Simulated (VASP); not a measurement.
## Ti6N: single point with LDA

System: Ti6N, a slab with vacuum.

```
Ti N
1.0
     2.86412    0.00000    0.00000
     0.00000    4.53537    0.00000
     0.00000    0.00000   21.12303
Ti N
6 1
Direct
  0.00000 0.75000 0.18937
  0.50000 0.25000 0.22851
  0.50000 0.75000 0.30679
  0.00000 0.25000 0.34482
  0.79054 0.62781 0.42550
  0.32851 0.11525 0.47135
  0.83333 0.35000 0.49199
```

```yaml
Program: VASP 6.6.1
Task: single point
Functional: LDA
Potentials_or_basis: VASP PAW LDA potentials, release 64 (Ti_sv, N)
Cutoff: 520 eV
k_mesh: 9 × 6 × 1
Occupations: gaussian, width 0.1 eV
Spin: no spin polarisation
```

```
Largest force          : 0.593 eV/Å
Band gap on the k mesh : zero (an odd number of electrons rules out a gap without spin polarisation)
```

Forces on the atoms (eV/Å):
```
Ti   0.017 -0.017  0.427
Ti  -0.028 -0.082  0.020
Ti  -0.296  0.139 -0.494
Ti   0.353 -0.362  0.059
Ti  -0.001  0.049 -0.036
Ti   0.001 -0.127 -0.053
N   -0.047  0.399  0.078
```

Levels at points of the mesh, in eV from the Fermi level:
```
           k point  band 35  band 36  band 37  band 38  band 39  band 40  band 41  band 42
(0.00, 0.00, 0.00)    -0.57    -0.52    -0.27    -0.11     0.26     0.58     0.78     0.91
(0.00, 0.50, 0.00)    -0.65    -0.52    -0.38    -0.04     0.07     0.24     0.46     0.53
```

Wall time 15 min on 1 thread of Oxide Virtual Turin-like Processor (shared host), peak memory 0.42 GiB.
